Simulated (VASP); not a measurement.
# Al23N24 (a cell with a defect) in VASP: a series of runs, part 2 of 3

VASP 6.6.1. Earlier steps stand in the parts before.

## (3) Single point, PBE, collinear spin (atoms taken out, then relaxed in part)

File INCAR:

```
SYSTEM = Al23N24
  PREC = Accurate
  ENCUT = 520
  EDIFF = 1E-6
  ISMEAR = 0
  SIGMA = 0.01
  LREAL = Auto
  LASPH = .True.
  NELM = 150
  ALGO = Normal
  ISIF = 2
  LWAVE = .False.
  LCHARG = .False.
  ISPIN = 2
  MAGMOM = 0 0 0 0 0 0 0 0 0 0 0 0 0 0 0 0 0 0 0 0 0 0 0 0.5 0 0 0 0 0 0 0 0 0 0 0 0.5 0 0 0.5 0 0 0 0 0 0 0.5 0
  LORBIT = 11
  GGA = PE
  NBANDS = 128
  NELECT = 190.0
  LUSENCCL = .False.
```

File KPOINTS:

```
Automatic mesh
0
Gamma
  2 2 2
  0.5 0.5 0.5
```

File POSCAR:

```
Al23N24
1.0
    3.1302084199     -5.4216800216      5.0180433219
    3.1302084199      5.4216800216      5.0180433219
   -6.2604168399      0.0000000000      5.0180433219
Al N
23 24
Direct
    0.9969232707      0.6635899374      0.8302566041
    0.3346673149      0.5008637491      0.6656415152
    0.8341970825      0.4989748485      0.1680006482
    0.1673273604      0.3317459246      0.9983129970
    0.4990388466      0.6669185535      0.3338779035
    0.8323081819      1.0013339815      0.6675304158
    0.1649796637      0.8339940270      0.4984125913
    0.5005445701      0.1657055133      0.8335852201
    0.6650792580      0.8316463303      1.0006606937
    1.0002518868      0.1672112368      0.3323721799
    0.3336944122      1.0003610789      0.1670277455
    0.6644727746      0.4978686663      0.8344034549
    0.9991747171      0.8335741410      0.1651506823
    0.3318173489      0.6658413837      1.0002408077
    0.8312019996      0.6677367883      0.4978061079
    0.1666329166      0.4996307008      0.3331083134
    0.4997749801      0.8332995833      0.6662973674
    0.8329640341      0.1664416467      0.9999662499
    0.1669074744      0.9984840156      0.8325080504
    0.5011273523      0.3336793505      0.1690176346
    0.6670126838      1.0023509679      0.3344606856
    1.0010701216      0.3311394412      0.6645353330
    0.3356843012      0.1677940190      0.5003460171
    0.8094624391      0.4761291058      0.6427957724
    0.1253275315      0.7919941981      0.9586608648
    0.4598559613      0.6280261643      0.7945045788
    0.9613594976      0.6278379121      0.2931892946
    0.2922905919      0.4591609141      0.1263803432
    0.6247519435      0.7943656885      0.4599803584
    0.9611712454      0.1265226280      0.7946928310
    0.2930470099      0.9589572585      0.6258275808
    0.6266470251      0.2914186101      0.9610323551
    0.7924942474      0.9597136766      0.1256239252
    0.1276990218      0.2933136917      0.4580852768
    0.4604911658      0.1271578325      0.2938244991
    0.4395907820      0.2901872200      0.6415489410
    0.7930667046      0.6270442711      0.9613103467
    0.1279770134      0.4597333712      0.7937109378
    0.6235205534      0.4748822744      0.2729241153
    0.9611732817      0.2933502218      0.1256393560
    0.2923060227      0.6278399484      0.4600168885
    0.6266835551      0.9589726893      0.7945066150
    0.9603776044      0.7946436800      0.6264000379
    0.2930753657      0.1244206374      0.9617312314
    0.4577539708      0.7950645647      0.1264086990
    0.8082156077      0.1062574486      0.4568538867
    0.1283978980      0.9597420323      0.2910873041
```

Potentials or basis: VASP PAW PBE potentials, release 64 (Al, N).

Run with:

```
> cat potpaw_PBE.64/Al/POTCAR potpaw_PBE.64/N/POTCAR > POTCAR
> mpirun -np 1 vasp_std > vasp.out
```

It took 2.1 min on 1 × NVIDIA H100 80GB with 1 thread of AMD EPYC 7R13 (Zen 3), shared host; peak memory 1.5 GiB.

The run converged. Its results:

```yaml
Free_energy: -338.2010 eV
Largest_force: 0.018 eV/Å
Net_moment: 2.00 μB per cell
Site_moments: Al +0.00, -0.00 (each value once); N +0.32, +0.00, +0.01, +0.26, +0.05, +0.02 (each value once) μB
Valence_electrons_inside_the_program's_atomic_spheres: Al 0.80, 0.81, 0.82 (each value once); N 3.77, 3.85, 3.86, 3.79 (each value once)
```

Forces on the atoms (eV/Å):
```
Al   0.000  0.000  0.005
Al   0.004  0.002 -0.005
Al   0.000 -0.004 -0.005
Al  -0.003  0.000  0.007
Al   0.002 -0.002  0.001
Al  -0.003  0.002 -0.005
Al   0.002 -0.002  0.007
Al   0.001  0.003  0.001
Al   0.001  0.003  0.007
Al  -0.003 -0.001  0.001
Al   0.000  0.000 -0.005
Al  -0.014  0.010  0.005
Al   0.000 -0.002  0.006
Al   0.002  0.001  0.006
Al   0.016  0.007  0.005
Al   0.002 -0.001  0.000
Al   0.000  0.002  0.000
Al  -0.002 -0.002  0.000
Al  -0.001  0.001  0.006
Al  -0.003  0.000  0.000
Al   0.002  0.003  0.000
Al  -0.002 -0.017  0.005
Al   0.002 -0.003  0.000
N    0.000  0.000 -0.005
N    0.000  0.000  0.003
N    0.001 -0.006 -0.002
N   -0.006  0.002 -0.002
N   -0.002  0.002 -0.003
N   -0.004 -0.004 -0.003
N    0.005  0.004 -0.002
N   -0.001 -0.003 -0.003
N    0.006 -0.001 -0.003
N    0.003  0.001 -0.003
N   -0.002  0.005 -0.003
N    0.000  0.000 -0.001
N   -0.006  0.002 -0.005
N    0.008 -0.004 -0.003
N   -0.001  0.009 -0.003
N    0.005  0.004 -0.005
N    0.000  0.002  0.003
N   -0.002 -0.001  0.003
N    0.002 -0.001  0.003
N   -0.007 -0.005 -0.003
N   -0.001  0.001  0.001
N    0.001  0.000  0.001
N    0.001 -0.006 -0.005
N    0.000 -0.001  0.001
```

Levels at points of the mesh, in eV from the Fermi level:
Spin up:
| k point | band 92 | band 93 | band 94 | band 95 | band 96 | band 97 | band 98 | band 99 | band 100 | band 101 |
| --- | --- | --- | --- | --- | --- | --- | --- | --- | --- | --- |
| (0.25, 0.25, 0.25) | -1.29 | -1.28 | -0.88 | -0.75 | -0.75 | 4.17 | 4.22 | 4.28 | 4.36 | 4.58 |
Spin down:
| k point | band 90 | band 91 | band 92 | band 93 | band 94 | band 95 | band 96 | band 97 |
| --- | --- | --- | --- | --- | --- | --- | --- | --- |
| (0.25, 0.25, 0.25) | -1.37 | -1.21 | -1.20 | -0.87 | 0.03 | 0.03 | 0.04 | 4.18 |

Caveat: the k points lie up to 0.39 Å⁻¹ apart; the cell carries a net charge on a neutralising background, which shifts energy and pressure; the cell differs from its parent crystal (atoms taken out, then relaxed in part); the cell is charged against a uniform background, so pressure and absolute levels hang on convention.

## (4) Single point, PBE, collinear spin (atoms taken out, then relaxed in part)

File INCAR:

```
SYSTEM = Al23N24
  PREC = Accurate
  ENCUT = 520
  EDIFF = 1E-6
  ISMEAR = 0
  SIGMA = 0.01
  LREAL = Auto
  LASPH = .True.
  NELM = 150
  ALGO = Normal
  ISIF = 2
  LWAVE = .False.
  LCHARG = .False.
  ISPIN = 2
  MAGMOM = 0 0 0 0 0 0 0 0 0 0 0 0 0 0 0 0 0 0 0 0 0 0 0 0.25 0 0 0 0 0 0 0 0 0 0 0 0.25 0 0 0.25 0 0 0 0 0 0 0.25 0
  LORBIT = 11
  GGA = PE
  NBANDS = 128
  NELECT = 191.0
  LUSENCCL = .False.
```

KPOINTS is that of step 3.

File POSCAR:

```
Al23N24
1.0
    3.1302084199     -5.4216800216      5.0180433219
    3.1302084199      5.4216800216      5.0180433219
   -6.2604168399      0.0000000000      5.0180433219
Al N
23 24
Direct
    0.9954208766      0.6620875432      0.8287542099
    0.3354833813      0.4977075713      0.6659163083
    0.8310409047      0.4992496416      0.1688167147
    0.1671856927      0.3314972329      0.9983289120
    0.5003546722      0.6648566542      0.3327478765
    0.8325829750      1.0021500480      0.6643742380
    0.1649955787      0.8338523594      0.4981638995
    0.4994145432      0.1670213388      0.8315233208
    0.6648305662      0.8316622454      1.0005190260
    0.9981899875      0.1660812099      0.3336880055
    0.3341901547      1.0008568214      0.1675234881
    0.6660168070      0.4977505732      0.8330965641
    0.9989975502      0.8334701846      0.1650973451
    0.3317640118      0.6656642168      1.0001368513
    0.8310839065      0.6664298974      0.4993501403
    0.1662807360      0.4992191399      0.3332886457
    0.4999553124      0.8329474027      0.6658858066
    0.8325524732      0.1666219790      0.9996140693
    0.1668035179      0.9984306785      0.8323308835
    0.5030662862      0.3354143986      0.1705858425
    0.6687477319      1.0039191758      0.3363996195
    0.9997632307      0.3326834736      0.6644172398
    0.3372525092      0.1697329529      0.5020810652
    0.8107022027      0.4773688694      0.6440355361
    0.1248869998      0.7915536664      0.9582203331
    0.4598920159      0.6279085163      0.7945825686
    0.9612418497      0.6279159019      0.2932253493
    0.2919235279      0.4589544430      0.1265120625
    0.6245007446      0.7941909150      0.4596981949
    0.9612492352      0.1265586826      0.7945751830
    0.2931787292      0.9585901946      0.6256211097
    0.6263648616      0.2911674113      0.9608575817
    0.7922877763      0.9598453959      0.1252568612
    0.1275242484      0.2930315283      0.4578340779
    0.4605751299      0.1272417965      0.2939084632
    0.4397593625      0.2899590273      0.6418709258
    0.7931401427      0.6282534377      0.9616254384
    0.1282921050      0.4598068094      0.7949201043
    0.6232923606      0.4752042592      0.2730926959
    0.9607825652      0.2934313525      0.1255945614
    0.2922612281      0.6274492319      0.4600980192
    0.6267646859      0.9589278947      0.7941158985
    0.9615867710      0.7949587717      0.6264734761
    0.2925368868      0.1237282655      0.9626058988
    0.4570615988      0.7959392321      0.1258702201
    0.8085375925      0.1064260292      0.4566256940
    0.1292725654      0.9592035534      0.2903949322
```

Run with:

```
> cat potpaw_PBE.64/Al/POTCAR potpaw_PBE.64/N/POTCAR > POTCAR
> mpirun -np 1 vasp_std > vasp.out
```

It took 2.4 min on 1 × NVIDIA H100 80GB with 1 thread of AMD EPYC 7R13 (Zen 3), shared host; peak memory 1.5 GiB.

Results (log left out):

```
Free energy                                           : -331.7298 eV
Largest force                                         : 0.013 eV/Å
Net moment                                            : 1.00 μB per cell
Site moments                                          : Al +0.00, -0.00 (each value once); N +0.20, +0.00, +0.12, +0.03, +0.01 (each value once) μB
Valence electrons inside the program's atomic spheres : Al 0.81, 0.82, 0.83 (each value once); N 3.81, 3.85, 3.86, 3.83 (each value once)
```

Forces in eV/Å, atoms in the order of the input:
```
Al   0.000  0.000 -0.010
Al   0.002  0.010  0.001
Al   0.007 -0.007  0.001
Al   0.000 -0.001  0.005
Al  -0.003  0.007  0.008
Al  -0.009 -0.003  0.001
Al   0.001  0.000  0.005
Al  -0.004 -0.006  0.008
Al  -0.001  0.000  0.005
Al   0.008 -0.001  0.008
Al   0.000  0.000 -0.013
Al  -0.008  0.010 -0.001
Al   0.001 -0.003  0.003
Al   0.002  0.002  0.003
Al   0.013  0.002 -0.001
Al   0.004 -0.003  0.000
Al   0.001  0.005  0.000
Al  -0.004 -0.002  0.000
Al  -0.003  0.000  0.003
Al  -0.003  0.000 -0.006
Al   0.001  0.002 -0.006
Al  -0.005 -0.012 -0.001
Al   0.002 -0.002 -0.006
N    0.000  0.000  0.001
N    0.000  0.000  0.009
N    0.000 -0.007 -0.002
N   -0.006  0.003 -0.002
N   -0.004  0.001 -0.003
N   -0.002 -0.002 -0.004
N    0.006  0.003 -0.002
N    0.001 -0.004 -0.003
N    0.002 -0.001 -0.004
N    0.003  0.003 -0.003
N   -0.001  0.002 -0.004
N    0.000  0.000  0.000
N   -0.005  0.002 -0.006
N    0.003 -0.003  0.003
N    0.001  0.004  0.003
N    0.004  0.003 -0.006
N   -0.001  0.000  0.003
N    0.000 -0.001  0.003
N    0.000  0.001  0.003
N   -0.004 -0.001  0.003
N    0.000  0.001  0.002
N    0.001  0.000  0.002
N    0.001 -0.005 -0.006
N   -0.001 -0.001  0.002
```

Levels at points of the mesh, in eV from the Fermi level:
Spin up:
| k point | band 94 | band 95 | band 96 | band 97 | band 98 | band 99 |
| --- | --- | --- | --- | --- | --- | --- |
| (0.25, 0.25, 0.25) | -0.53 | -0.34 | -0.34 | 4.05 | 4.12 | 4.16 |
Spin down:
| k point | band 92 | band 93 | band 94 | band 95 | band 96 | band 97 | band 98 | band 99 |
| --- | --- | --- | --- | --- | --- | --- | --- | --- |
| (0.25, 0.25, 0.25) | -1.25 | -0.90 | -0.01 | 0.00 | 0.00 | 4.05 | 4.14 | 4.17 |

Caveat: the k points lie up to 0.39 Å⁻¹ apart; the cell carries a net charge on a neutralising background, which shifts energy and pressure; the cell differs from its parent crystal (atoms taken out, then relaxed in part); the cell is charged against a uniform background, so pressure and absolute levels hang on convention.

## (5) Single point, PBE, collinear spin (atoms taken out, then relaxed in part)

File INCAR:

```
ALGO = Normal ; EDIFF = 1E-6
ENCUT = 520 ; GGA = PE
ISIF = 2 ; ISMEAR = 0
ISPIN = 2 ; LASPH = T
LCHARG = F ; LORBIT = 11
LREAL = Auto ; LUSENCCL = F
LWAVE = F ; MAGMOM = 0 0 0 0 0 0 0 0 0 0 0 0 0 0 0 0 0 0 0 0 0 0 0 0.5 0 0 0 0 0 0 0 0 0 0 0 0.5 0 0 0.5 0 0 0 0 0 0 0.5 0
NBANDS = 128 ; NELECT = 192.0
NELM = 150 ; PREC = Accurate
SIGMA = 0.01
```

KPOINTS is that of step 4.

File POSCAR:

```
Al23N24
1.0
    3.1302084199     -5.4216800216      5.0180433219
    3.1302084199      5.4216800216      5.0180433219
   -6.2604168399      0.0000000000      5.0180433219
Al N
23 24
Direct
    0.9925616892      0.6592283559      0.8258950226
    0.3368885952      0.4950154131      0.6665573584
    0.8283487464      0.4998906917      0.1702219285
    0.1671804685      0.3313675801      0.9984911389
    0.5013357909      0.6626181501      0.3320671052
    0.8332240250      1.0035552619      0.6616820797
    0.1651578055      0.8338471352      0.4980342467
    0.4987337719      0.1680024576      0.8292848168
    0.6647009134      0.8318244722      1.0005138018
    0.9959514834      0.1654004386      0.3346691243
    0.3341321653      1.0007988320      0.1674654987
    0.6689079459      0.4981607275      0.8316918161
    0.9984950600      0.8330638059      0.1647069122
    0.3313735789      0.6651617267      0.9997304725
    0.8314940609      0.6650251494      0.5022412792
    0.1657788580      0.4987673960      0.3338641876
    0.5005308543      0.8324455247      0.6654340627
    0.8321007294      0.1671975209      0.9991121913
    0.1663971392      0.9980402455      0.8318283933
    0.5041558279      0.3362915650      0.1711570346
    0.6696248984      1.0044903680      0.3374891613
    0.9983584827      0.3355746125      0.6648273942
    0.3378237013      0.1708224946      0.5029582317
    0.8132637791      0.4799304457      0.6465971124
    0.1244322559      0.7910989225      0.9577655892
    0.4607051998      0.6278132976      0.7948206892
    0.9611466310      0.6281540225      0.2940385332
    0.2912739889      0.4586314230      0.1271230019
    0.6243177252      0.7935005867      0.4593221433
    0.9614873559      0.1273718665      0.7944799643
    0.2937896686      0.9579406555      0.6252980897
    0.6259888100      0.2909843918      0.9601672534
    0.7919647564      0.9604563353      0.1246073222
    0.1268339201      0.2926554767      0.4576510585
    0.4601010374      0.1267677041      0.2934343708
    0.4394553022      0.2890147641      0.6412241295
    0.7935192028      0.6300195334      0.9640243858
    0.1306910524      0.4601858695      0.7966862000
    0.6223480974      0.4745574628      0.2727886355
    0.9603305087      0.2937562057      0.1254655283
    0.2921321950      0.6269971753      0.4604228723
    0.6270895390      0.9587988617      0.7936638420
    0.9633528667      0.7973577191      0.6268525361
    0.2921059896      0.1231380752      0.9629732465
    0.4564714085      0.7963065799      0.1254393229
    0.8078907961      0.1061219689      0.4556814308
    0.1296399132      0.9587726563      0.2898047419
```

Run with:

```
> cat potpaw_PBE.64/Al/POTCAR potpaw_PBE.64/N/POTCAR > POTCAR
> mpirun -np 1 vasp_std > vasp.out
```

Run time: 1.8 min. Hardware: 1 × NVIDIA H100 80GB with 1 thread of AMD EPYC 7R13 (Zen 3), shared host; peak memory 1.5 GiB.

Results (log left out):

```yaml
Free_energy: -325.1199 eV
Largest_force: 0.016 eV/Å
Net_moment: 0.00 μB per cell
Valence_electrons_inside_the_program's_atomic_spheres: Al 0.81, 0.83, 0.82, 0.84 (each value once); N 3.87, 3.85, 3.86 (each value once)
```

Forces on the atoms (eV/Å):
```
Al   0.000  0.000 -0.006
Al   0.004  0.015  0.006
Al   0.011 -0.011  0.006
Al   0.000 -0.001  0.005
Al   0.001  0.012  0.009
Al  -0.015 -0.004  0.006
Al   0.001  0.001  0.005
Al  -0.011 -0.005  0.009
Al  -0.001  0.000  0.005
Al   0.010 -0.007  0.009
Al   0.000  0.000 -0.009
Al  -0.009  0.006 -0.002
Al   0.000 -0.001  0.003
Al   0.001  0.000  0.003
Al   0.010  0.005 -0.002
Al   0.003  0.000  0.005
Al  -0.002  0.002  0.005
Al  -0.001 -0.003  0.005
Al  -0.001  0.000  0.003
Al  -0.003 -0.002 -0.010
Al   0.000  0.004 -0.010
Al  -0.001 -0.011 -0.002
Al   0.003 -0.002 -0.010
N    0.000  0.000  0.004
N    0.000  0.000 -0.002
N    0.000 -0.002 -0.003
N   -0.002  0.000 -0.003
N    0.000  0.000 -0.003
N    0.001 -0.003 -0.003
N    0.001  0.001 -0.003
N    0.000  0.000 -0.003
N    0.002  0.002 -0.003
N    0.000  0.000 -0.003
N   -0.003  0.001 -0.003
N    0.000  0.000 -0.003
N   -0.002  0.002  0.000
N    0.000 -0.002 -0.001
N    0.002  0.001 -0.001
N    0.003  0.001  0.000
N    0.001  0.000  0.002
N    0.000  0.001  0.002
N   -0.001  0.000  0.002
N   -0.002  0.001 -0.001
N    0.000 -0.001  0.000
N   -0.001  0.001  0.000
N   -0.001 -0.003  0.000
N    0.001  0.001  0.000
```

Levels at points of the mesh, in eV from the Fermi level:
Spin up:
```csv
k point,band 92,band 93,band 94,band 95,band 96,band 97,band 98,band 99,band 100,band 101
"(0.25, 0.25, 0.25)",-1.45,-1.06,-0.19,-0.17,-0.17,3.78,3.88,3.90,4.02,4.21
```
Spin down:
```tsv
k point	band 94	band 95	band 96	band 97	band 98	band 99
(0.25, 0.25, 0.25)	-0.19	-0.17	-0.17	3.78	3.88	3.90
```

Caveat: the cell carries a net charge on a neutralising background, which shifts energy and pressure; the cell differs from its parent crystal (atoms taken out, then relaxed in part); the cell is charged against a uniform background, so pressure and absolute levels hang on convention.

[end of part 2 of 3]
